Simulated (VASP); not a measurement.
Wanted: the native input for a VASP 6.6.1 run.

| Item | Value |
| --- | --- |
| Task | relaxation of the atoms |
| Functional | PBE |
| Dispersion | D3(BJ) |
| Potentials or basis | VASP PAW PBE potentials, release 64 (Mg, Si) |
| Cutoff | 520 eV |
| k mesh | 2 × 2 × 1 |
| Occupations | gaussian, width 0.05 eV |
| Spin | no spin polarisation |
| Dipole correction | yes |
| Atoms held fixed (from 0) | [0, 1, 2, 3, 4, 5, 6, 7, 16, 17, 18, 19] |
| Further INCAR settings | LREAL = Auto; ALGO = Normal; EDIFF = 1e-07; IBRION = 2; EDIFFG = -0.03; NSW = 90 |

The structure of Mg2Si lies in POSCAR:

```
Mg2Si
1.0
    8.8723031061      0.0000000000      0.0000000000
   -4.4361515531      7.6836398800      0.0000000000
    0.0000000000      0.0000000000     21.4331538633
Mg Si
16 8
Selective dynamics
Direct
    0.5000000000      0.5000000000      0.3732535142  F F F
    0.5000000000      0.0000000000      0.3732535142  F F F
    0.0000000000      0.5000000000      0.3732535142  F F F
    0.0000000000      0.0000000000      0.3732535142  F F F
    0.6666666667      0.3333333333      0.4577511714  F F F
    0.6666666667      0.8333333333      0.4577511714  F F F
    0.1666666667      0.3333333333      0.4577511714  F F F
    0.1666666667      0.8333333333      0.4577511714  F F F
    0.8333333333      0.6666666667      0.5422488286  T T T
    0.8333333333      0.1666666667      0.5422488286  T T T
    0.3333333333      0.6666666667      0.5422488286  T T T
    0.3333333333      0.1666666667      0.5422488286  T T T
    0.0000000000      0.5000000000      0.6267464858  T T T
    0.0000000000      0.0000000000      0.6267464858  T T T
    0.5000000000      0.5000000000      0.6267464858  T T T
    0.5000000000      0.0000000000      0.6267464858  T T T
    0.3333333333      0.1666666667      0.4155023428  F F F
    0.3333333333      0.6666666667      0.4155023428  F F F
    0.8333333333      0.1666666667      0.4155023428  F F F
    0.8333333333      0.6666666667      0.4155023428  F F F
    0.6666666667      0.3333333333      0.5844976572  T T T
    0.6666666667      0.8333333333      0.5844976572  T T T
    0.1666666667      0.3333333333      0.5844976572  T T T
    0.1666666667      0.8333333333      0.5844976572  T T T
```

One way to write it, as run:

INCAR

```
ALGO = Normal ; DIPOL = 0.5 0.5 0.500
EDIFF = 1E-7 ; EDIFFG = -0.03
ENCUT = 520 ; GGA = PE
IBRION = 2 ; IDIPOL = 3
ISIF = 2 ; ISMEAR = 0
IVDW = 12 ; LASPH = T
LCHARG = F ; LDIPOL = T
LREAL = Auto ; LWAVE = F
NELM = 80 ; NSW = 90
PREC = Accurate ; SIGMA = 0.05
```

KPOINTS

```
k-points
0
Gamma
  2 2 1
```

Potentials or basis: VASP PAW PBE potentials, release 64 (Mg, Si).

Run with:

```bash
$ cat potpaw_PBE.64/Mg/POTCAR potpaw_PBE.64/Si/POTCAR > POTCAR
$ mpirun -np 1 vasp_std > vasp.out
```

Results of the run:

The energy gained by relaxing is 10.1 meV/atom. The ionic steps are 9, the band gap on the k mesh is 0.69 eV and the dispersion energy per atom is -0.217 eV.

Caveat: semilocal functionals underestimate gaps, and a narrow one can read as zero.

Run time: 51 min on 1 thread of Intel(R) Xeon(R) 6975P-C (Granite Rapids) (shared host), peak memory 1.4 GiB.
